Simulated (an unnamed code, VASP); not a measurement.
# SiO2: VASP beside the unnamed code

```
Si O
1.0
     3.87467    0.00000    0.00000
     0.00000    3.87467    0.00000
     0.00000    0.00000    2.66887
Si O
2 4
Direct
  0.50000 0.50000 0.50000
  0.00000 0.00000 0.00000
  0.69443 0.69443 0.00000
  0.19443 0.80557 0.50000
  0.30557 0.30557 0.00000
  0.80557 0.19443 0.50000
```

Alike in both runs: task single point; functional LDA; k mesh 6 × 6 × 10; occupations gaussian, width 0.05 eV; no spin polarisation.

|  | VASP | unnamed code |
| --- | --- | --- |
| version | VASP 6.6.1 | unnamed code |
| potentials or method | VASP PAW LDA potentials, release 64 (Si, O), cutoff 520 eV | scalar-relativistic, plane waves, PAW |
| valence electrons in the cell | 32 | 32 |

|  | VASP | unnamed code | unnamed code less VASP |
| --- | --- | --- | --- |
| gap on the k mesh at the Fermi level (eV) | 5.82 | 5.88 | +0.057 |
| least direct gap on the mesh (eV) | 5.82 | 5.88 | +0.057 |
| rms of the force components (eV/Å) | 0.435 | 0.431 | -0.0031 |

LDA's correlation is that of Perdew and Zunger in VASP and of Perdew and Wang (1992) in the unnamed code. Atom by atom the forces differ by 0.003 eV/Å (rms over components).

How long it took:

- unnamed code: 4 s of wall time on 2 threads of an Arm Neoverse N1, started by `dft run input.yaml --threads 2 --pin off --max-ram 4096MiB --backend cpu --events-out ev --progress --plain --runs-dir out`.

Each time is that of a single run on a host shared with other jobs, which can slow it. A run may also have computed things that aren't shown. The unnamed code was a development build. These times show the scale of the cost.
